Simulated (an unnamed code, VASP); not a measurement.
PbS in VASP and in the unnamed code

INCAR

```
ALGO = Normal
EDIFF = 1E-6
ENCUT = 500
GGA = PE
GGA_COMPAT = False
ISIF = 2
ISMEAR = 0
LASPH = True
LCHARG = False
LREAL = False
LWAVE = False
NBANDS = 17
NELM = 120
PREC = Accurate
SIGMA = 0.01
```

File KPOINTS:

```
k-points
0
Gamma
  6 6 6
```

The input POSCAR:

```
PbS
1.0
    0.0000000000      3.0336884896      3.0336884896
    3.0336884896      0.0000000000      3.0336884896
    3.0336884896      3.0336884896      0.0000000000
Pb S
1 1
Direct
    0.0000000000      0.0000000000      0.0000000000
    0.5000000000      0.5000000000      0.5000000000
```

Input for the unnamed code:

```yaml
crystal:
  lattice:
    - [0.0, 3.0336884896, 3.0336884896]
    - [3.0336884896, 0.0, 3.0336884896]
    - [3.0336884896, 3.0336884896, 0.0]
  atoms:
    - { symbol: Pb, position: [0.0, 0.0, 0.0] }
    - { symbol: S, position: [0.5, 0.5, 0.5] }
kpoints:
  mp_grid: { grid: [6, 6, 6] }
hamiltonian:
  xc: pbe
scf:
  occupations: { method: fixed }
  n_extra_bands: 4
output:
  forces: true
  stress: true
  eigenvalues: true
```

Alike in both runs: task single point; functional PBE; k mesh 6 × 6 × 6; no spin polarisation.

```csv
,VASP,unnamed code
version,VASP 6.6.1,unnamed code
potentials or method,"VASP PAW PBE potentials, release 64 (Pb_d, S)","plane waves, PAW"
plane-wave cutoff (eV),500,420
occupations,"gaussian, width 0.01 eV",fixed
valence electrons in the cell,20,20
```

```tsv
	VASP	unnamed code	unnamed code less VASP
gap on the k mesh at the Fermi level (eV)	0.59	0.58	-0.006
pressure (GPa)	-1.5	-1.5	+0.07
```

Spin-orbit coupling is off throughout.

How long it took:

|  | VASP | unnamed code |
| --- | --- | --- |
| wall time | not given | 2.1 s |
| run on | 1 core | 2 threads |
| processor | Intel Xeon 8259CL | Intel Xeon at 2.5 GHz (Skylake/Cascade Lake) |
| launch command | `mpirun -np 1 vasp_std > vasp.out` | `dft run input.yaml --threads 2 --pin off --max-ram 3686MiB --backend cpu --events-out ev --progress --plain --runs-dir out` |

Each time is that of a single run on a host shared with other jobs, which can slow it. A time includes anything else that the run computed. The unnamed code was a development build.
